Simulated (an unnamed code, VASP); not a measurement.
**Two plane-wave programs on SnO2**

```xyz
3
Lattice="1.6932 0.9776 3.6623 -1.6932 0.9776 3.6623 0.0000 -1.9551 3.6623" Properties=species:S:1:pos:R:3 pbc="T T T"
Sn    0.0000    0.0000    5.4934
O     0.0000    0.0000    2.6939
O     0.0000    0.0000    8.2930
```

Alike in both runs: task single point; functional LDA; k mesh 12 × 12 × 12; occupations gaussian, width 0.05 eV; no spin polarisation.

|  | VASP | unnamed code |
| --- | --- | --- |
| version | VASP 6.6.1 | unnamed code |
| potentials or method | VASP PAW LDA potentials, release 64 (Sn_d, O) | scalar-relativistic, plane waves, PAW |
| plane-wave cutoff (eV) | 520 | 420 |
| valence electrons in the cell | 26 | 26 |

VASP gave:

| Property | Result |
| --- | --- |
| gap on the k mesh at the Fermi level (eV) | 0.51 |
| least direct gap on the mesh (eV) | 0.51 |
| pressure (GPa) | -9.5 |
| traceless stress, the component that is largest in VASP (GPa) | 5.96 |
| rms of the force components (eV/Å) | 0.078 |

What did the unnamed code give for the same quantities?

gap on the k mesh at the Fermi level (eV): 0.50; least direct gap on the mesh (eV): 0.50; pressure (GPa): -10.2; traceless stress, the component that is largest in VASP (GPa): 6.63; rms of the force components (eV/Å): 0.056.

LDA's correlation is that of Perdew and Zunger in VASP and of Perdew and Wang (1992) in the unnamed code. Atom by atom the forces differ by 0.022 eV/Å (rms over components).

Cost of the runs:

- unnamed code: 5.5 s of wall time on 1 thread of an Arm Neoverse V2, started by `dft run input.yaml --threads 1 --pin off --max-ram 2560MiB --backend cpu --events-out ev --progress --plain --runs-dir out`.

Each run was timed once on a shared host, so it is rough. A time includes anything else that the run computed. The unnamed code was a development build. These times show the scale of the cost.
